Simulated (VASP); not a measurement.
# Sc2Al (P-6m2) in VASP: single point with PBE

Aim: the single point of Sc2Al with PBE.

All numbers are computed with VASP 6.6.1; they aren't measurements. Logs are shortened: lines on timing, memory, paths and dates and some standing lists are left out, and cuts for length are marked.

### Step 1. The cell of the first run

The structure is hexagonal, space group P-6m2 (No. 187). Conventional cell: a = 4.540 Å, b = 4.540 Å, c = 6.778 Å, α = 90.00°, β = 90.00°, γ = 120.00°. Sc (site symmetry 3m) has 1 Al at 2.03 Å and 4 Sc at 2.62 to 2.71 Å within 2.8 Å. Sc (site symmetry 3m) has 4 Sc at 2.62 to 2.86 Å and 6 Al at 2.99 to 3.27 Å within 3.5 Å. Within 2.7 Å of Al (site symmetry -6m2) lie 2 Sc at 2.03 Å. Within 3.9 Å of Al (site symmetry -6m2) lie 12 Sc at 2.95 to 2.99 Å.

The cell was built from a structure type or drawn by symmetry, and may not be a known phase.

### Step 2. Single point, PBE

INCAR

```
SYSTEM = Sc2Al
ALGO = Fast
EDIFF = 1E-7
ENCUT = 520
GGA = PE
ISIF = 2
ISMEAR = 0
LASPH = .True.
LCHARG = .False.
LREAL = .False.
LWAVE = .False.
NBANDS = 34
NELM = 80
PREC = Accurate
SIGMA = 0.1
```

KPOINTS

```
k-points
0
Gamma
  6 6 4
  0 0 0
```

POSCAR

```
Sc2Al
1.0
    4.5399620100      0.0000000000      0.0000000000
   -2.2699810000      3.9317224300      0.0000000000
    0.0000000000      0.0000000000      6.7781161900
Sc Al
4 2
Direct
    0.0000000000      0.0000000000      0.7001687200
    0.0000000000      0.0000000000      0.2998312800
    0.6666666700      0.3333333300      0.7113184500
    0.6666666700      0.3333333300      0.2886815500
    0.0000000000      0.0000000000      0.0000000000
    0.3333333300      0.6666666700      0.5000000000
```

Potentials or basis: VASP PAW PBE potentials, release 64 (Sc_sv, Al).

Launch:

```sh
$ cat potpaw_PBE.64/Sc_sv/POTCAR potpaw_PBE.64/Al/POTCAR > POTCAR
$ mpirun -np 1 vasp_std > vasp.out
```

OUTCAR:

```text
SYSTEM = Sc2Al
   EDIFF = 1E-7
   ENCUT = 520
   GGA = PE
   ISIF = 2
   ISMEAR = 0
   LASPH = .True.
   LREAL = .False.
   NELM = 80
   PREC = Accurate

 ion  position               nearest neighbor table
   1  0.000  0.000  0.700-   5 2.03   3 2.62   3 2.62   3 2.62   2 2.71   6 2.95   6 2.95   6 2.95

   2  0.000  0.000  0.300-   5 2.03   4 2.62   4 2.62   4 2.62   1 2.71   6 2.95   6 2.95   6 2.95

   3  0.667  0.333  0.711-   1 2.62   1 2.62   1 2.62   4 2.86   6 2.99   6 2.99   6 2.99   5 3.27
                             5 3.27   5 3.27
   4  0.667  0.333  0.289-   2 2.62   2 2.62   2 2.62   3 2.86   6 2.99   6 2.99   6 2.99   5 3.27
                             5 3.27   5 3.27
   5  0.000  0.000  0.000-   1 2.03   2 2.03   3 3.27   4 3.27   3 3.27   4 3.27   3 3.27   4 3.27

   6  0.333  0.667  0.500-   1 2.95   2 2.95   1 2.95   2 2.95   1 2.95   2 2.95   3 2.99   4 2.99
                             3 2.99   4 2.99   3 2.99   4 2.99

  LATTYP: Found a hexagonal cell.
 ALAT       =     4.5399620100
 C/A-ratio  =     1.4929896275

  Lattice vectors:

 A1 = (   4.5399620100,   0.0000000000,   0.0000000000)
 A2 = (  -2.2699810000,   3.9317224300,   0.0000000000)
 A3 = (   0.0000000000,   0.0000000000,   6.7781161900)

Analysis of symmetry for initial positions (statically):
=====================================================================
 Subroutine PRICEL returns:
 Original cell was already a primitive cell.

 Routine SETGRP: Setting up the symmetry group for a
 hexagonal supercell.

 Subroutine GETGRP returns: Found 12 space group operations
 (whereof 12 operations were pure point group operations)
 out of a pool of 24 trial point group operations.

The static configuration has the point symmetry D_3h.

Analysis of symmetry for dynamics (positions and initial velocities):
=====================================================================
 Subroutine PRICEL returns:
 Original cell was already a primitive cell.

 Routine SETGRP: Setting up the symmetry group for a
 hexagonal supercell.

 Subroutine GETGRP returns: Found 12 space group operations
 (whereof 12 operations were pure point group operations)
 out of a pool of 24 trial point group operations.

The dynamic configuration has the point symmetry D_3h.

 Subroutine INISYM returns: Found 12 space group operations
 (whereof 12 operations are pure point group operations),
 and found     1 'primitive' translations

----------------------------------------------------------------------------------------

                                     Primitive cell

  volume of cell :     120.9885

  direct lattice vectors                    reciprocal lattice vectors
     4.539962010  0.000000000  0.000000000     0.220266160  0.127170727  0.000000000
    -2.269981000  3.931722430  0.000000000     0.000000000  0.254341454  0.000000000
     0.000000000  0.000000000  6.778116190     0.000000000  0.000000000  0.147533617

  length of vectors
     4.539962010  4.539962005  6.778116190     0.254341454  0.254341454  0.147533617

  position of ions in fractional coordinates (direct lattice)
     0.000000000  0.000000000  0.700168720
     0.000000000  0.000000000  0.299831280
     0.666666670  0.333333330  0.711318450
     0.666666670  0.333333330  0.288681550
     0.000000000  0.000000000  0.000000000
     0.333333330  0.666666670  0.500000000

  ion indices of the primitive-cell ions
   primitive index   ion index
                 1           1
                 2           2
                 3           3
                 4           4
                 5           5
                 6           6

----------------------------------------------------------------------------------------

 KPOINTS: k-points

Automatic generation of k-mesh.
 Grid dimensions read from file:
 generate k-points for:    6    6    4

 Generating k-lattice:

  Cartesian coordinates                     Fractional coordinates (reciprocal lattice)
     0.036711027  0.021195121  0.000000000     0.166666667 -0.000000000  0.000000000
     0.000000000  0.042390242  0.000000000     0.000000000  0.166666667  0.000000000
     0.000000000  0.000000000  0.036883404     0.000000000  0.000000000  0.250000000

  Length of vectors
     0.042390242  0.042390242  0.036883404

  Shift w.r.t. Gamma in fractional coordinates (k-lattice)
     0.000000000  0.000000000  0.000000000

 Subroutine IBZKPT returns following result:
 ===========================================

 Found     21 irreducible k-points:

 Following reciprocal coordinates:
            Coordinates               Weight
  0.000000  0.000000  0.000000      1.000000
  0.166667 -0.000000  0.000000      6.000000
  0.333333 -0.000000  0.000000      6.000000
  0.500000 -0.000000  0.000000      3.000000
  0.166667  0.166667  0.000000      6.000000
  0.333333  0.166667  0.000000     12.000000
[... 13 lines left out ...]
  0.333333  0.166667  0.500000     12.000000
  0.333333  0.333333  0.500000      2.000000
   k-points           NKPTS =     21   k-points in BZ     NKDIM =     21   number of bands    NBANDS=     34
   number of dos      NEDOS =    301   number of ions     NIONS =      6
   total plane-waves  NPLWV =  64800
   dimension x,y,z NGX =    36 NGY =   36 NGZ =   50
   dimension x,y,z NGXF=    72 NGYF=   72 NGZF=  100
   ions per type =               4   2
   NGX,Y,Z   is equivalent  to a cutoff of  13.18, 13.18, 12.26 a.u.
   NGXF,Y,Z  is equivalent  to a cutoff of  26.37, 26.37, 24.53 a.u.
 SYSTEM =  Sc2Al
   PREC   = accura    normal or accurate (medium, high low for compatibility)
   ISTART =      0    job   : 0-new  1-cont  2-samecut
   ICHARG =      2    charge: 1-file 2-atom 10-const
   ISPIN  =      1    spin polarized calculation?
   LNONCOLLINEAR =      F non collinear calculations
   LSORBIT =      F    spin-orbit coupling
   LASPH  =      T    aspherical Exc in radial PAW
   ENCUT  =  520.0 eV  38.22 Ry    6.18 a.u.   8.44  8.44 12.60*2*pi/ulx,y,z
   NELM   =     80;   NELMIN=  2; NELMDL= -5     # of ELM steps
   EDIFF  = 0.1E-06   stopping-criterion for ELM
   LREAL  =      F    real-space projection
   EDIFFG = 0.1E-05   stopping-criterion for IOM
   NSW    =      0    number of steps for IOM
   IBRION =     -1    ionic relax: 0-MD 1-quasi-New 2-CG
   NFREE  =      0    steps in history (QN), initial steepest desc. (CG)
   ISIF   =      2    stress and relaxation
   ISYM   =      2    0-nonsym 1-usesym 2-fastsym
   POTIM  = 0.5000    time-step for ionic-motion
   TEBEG  =    0.0;   TEEND  =   0.0 temperature during run
   PSTRESS=    0.0 pullay stress
   NELECT =      50.0000    total number of electrons
   NUPDOWN=      -1.0000    fix difference up-down
   EMIN   =  10.00;   EMAX   =-10.00  energy-range for DOS
   EFERMI =   0.00;   METHOD = LEGACY
   ISMEAR =     0;   SIGMA  =   0.10  broadening in eV -4-tet -1-fermi 0-gaus
   EFERMI_NEDOS =   21; number of points for ismear=-14 and -15
   IALGO  =     68    algorithm
   IMIX   =      4    mixing-type and parameters
     AMIX     =   0.40;   BMIX     =  1.00
     AMIX_MAG =   1.60;   BMIX_MAG =  1.00
  volume/ion in A,a.u.               =      20.16       136.08
  Fermi-wavevector in a.u.,A,eV,Ry     =   1.219411  2.304353 20.231365  1.486963
  Thomas-Fermi vector in A             =   2.354664
   LORBIT       =      0    0 simple, 1 ext, 2 COOP (PROOUT), +10 PAW based schemes
   GGA     = PE    functional components
   LHFCALC =     F    Hartree Fock is set to
   AEXX    =    0.0000 exact exchange contribution
   IVDW    =     0    specifies the selected vdW correction
   LEPSILON=     F    determine dielectric tensor
   LRPA    =     F    only Hartree local field effects (RPA)
 non-spin polarized calculation
 RMM-DIIS sequential band-by-band and
 Gauss-broadening in eV      SIGMA  =   0.10
  energy-cutoff  :      520.00
  volume of cell :      120.99
 maximum number of plane-waves:      3314
 NGX is ok and might be reduce to    36
   NGX = 17   NGY = 17   NGZ = 25

 number of electron      49.9999993 magnetization

 Free energy of the ion-electron system (eV)
  ---------------------------------------------------
  ext. energy  EPLUGINS =         0.00000000
  ---------------------------------------------------
  free energy    TOTEN  =       -23.87705722 eV

  energy without entropy =      -23.83672254  energy(sigma->0) =      -23.85688988

 E-fermi :   4.8626     XC(G=0): -10.0609

 val. band max:        4.8594741149   @ k =   0.1667   0.1667   0.0000
 cond. band min:       4.8880877116   @ k =   0.1667   0.1667   0.2500
 fundamental gap:      0.0286135967
 Fermi energy:         4.8625965847

 k-point     1 :       0.0000    0.0000    0.0000
  band No.  band energies     occupation
      1     -44.4548      2.00000
      2     -44.4041      2.00000
      3     -43.7762      2.00000
      4     -43.6989      2.00000
      5     -23.4061      2.00000
      6     -23.4061      2.00000
[... 26 lines left out ...]
     33       6.7514      0.00000
     34       6.8148      0.00000

 k-point     2 :       0.1667   -0.0000    0.0000
  band No.  band energies     occupation
      1     -44.4451      2.00000
      2     -44.3953      2.00000
      3     -43.7868      2.00000
      4     -43.7087      2.00000
      5     -23.4265      2.00000
      6     -23.3724      2.00000
[... 26 lines left out ...]
     33       6.9766      0.00000
     34       7.2574      0.00000

 k-point     3 :       0.3333   -0.0000    0.0000
  band No.  band energies     occupation
      1     -44.4248      2.00000
      2     -44.3767      2.00000
      3     -43.8090      2.00000
      4     -43.7291      2.00000
      5     -23.4650      2.00000
      6     -23.4017      2.00000
[... 26 lines left out ...]
     33       7.1322      0.00000
     34       7.5775      0.00000
[... 593 lines left out ...]
 k-point    20 :       0.3333    0.1667    0.5000
  band No.  band energies     occupation
      1     -44.4132      2.00000
      2     -44.3679      2.00000
      3     -43.8145      2.00000
      4     -43.7461      2.00000
      5     -23.5013      2.00000
      6     -23.4381      2.00000
[... 26 lines left out ...]
     33       6.7729      0.00000
     34       7.3989      0.00000

 k-point    21 :       0.3333    0.3333    0.5000
  band No.  band energies     occupation
      1     -44.4077      2.00000
      2     -44.3628      2.00000
      3     -43.8204      2.00000
      4     -43.7516      2.00000
      5     -23.5266      2.00000
      6     -23.4613      2.00000
[... 26 lines left out ...]
     33       7.1827      0.00000
     34       7.2305      0.00000

------------------------ aborting loop because EDIFF is reached ----------------------------------------

  FORCE on cell =-STRESS in cart. coord.  units (eV):
  Direction    XX          YY          ZZ          XY          YZ          ZX
  --------------------------------------------------------------------------------------
  -------------------------------------------------------------------------------------
  Total        8.3316783      8.3316783     32.2202720      0.0000000      0.0000000      0.0000000
  in kB      110.3313666    110.3313664    426.6735363      0.0000001      0.0000000      0.0000000
  external PRESSURE =     215.7787564 kB  Pullay stress =       0.0000000 kB

 VOLUME and BASIS-vectors are now :
 -----------------------------------------------------------------------------
  energy-cutoff  :      520.00
  volume of cell :      120.99
      direct lattice vectors                 reciprocal lattice vectors
     4.539962010  0.000000000  0.000000000     0.220266160  0.127170727  0.000000000
    -2.269981000  3.931722430  0.000000000     0.000000000  0.254341454  0.000000000
     0.000000000  0.000000000  6.778116190     0.000000000  0.000000000  0.147533617

 POSITION                                       TOTAL-FORCE (eV/Angst)
 -----------------------------------------------------------------------------------
      0.00000      0.00000      4.74582        -0.000000      0.000000     -8.062746
      0.00000      0.00000      2.03229        -0.000000      0.000000      8.062746
      2.26998      1.31057      4.82140         0.000000     -0.000000      1.743865
      2.26998      1.31057      1.95672         0.000000     -0.000000     -1.743865
      0.00000      0.00000      0.00000        -0.000000      0.000000      0.000000
     -0.00000      2.62115      3.38906        -0.000000      0.000000      0.000000
 -----------------------------------------------------------------------------------
    total drift:                               -0.000052      0.000030     -0.000000

  FREE ENERGIE OF THE ION-ELECTRON SYSTEM (eV)
  ---------------------------------------------------
  free  energy   TOTEN  =       -23.8770572159 eV

  energy  without entropy=      -23.8367225388  energy(sigma->0) =      -23.85688988
```

Run time: 4.4 min. Hardware: 1 thread of Intel Xeon 8259CL, shared host; peak memory 0.27 GiB.

Results:

| Quantity | Value |
| --- | --- |
| Free energy | -23.8771 eV |
| Pressure | 21.6 GPa |
| Largest force | 8.063 eV/Å |
| Band gap on the k mesh | zero (bands 25 and 26 overlap by 1.12 eV) |

Forces in eV/Å, atoms in the order of the input:
```
Sc   0.000  0.000 -8.063
Sc   0.000  0.000  8.063
Sc   0.000  0.000  1.744
Sc   0.000  0.000 -1.744
Al   0.000  0.000  0.000
Al   0.000  0.000  0.000
```

Caveat: the cell stands under pressure; forces of over 1 eV/Å act on the atoms, so gaps and moduli don't describe the material at rest.
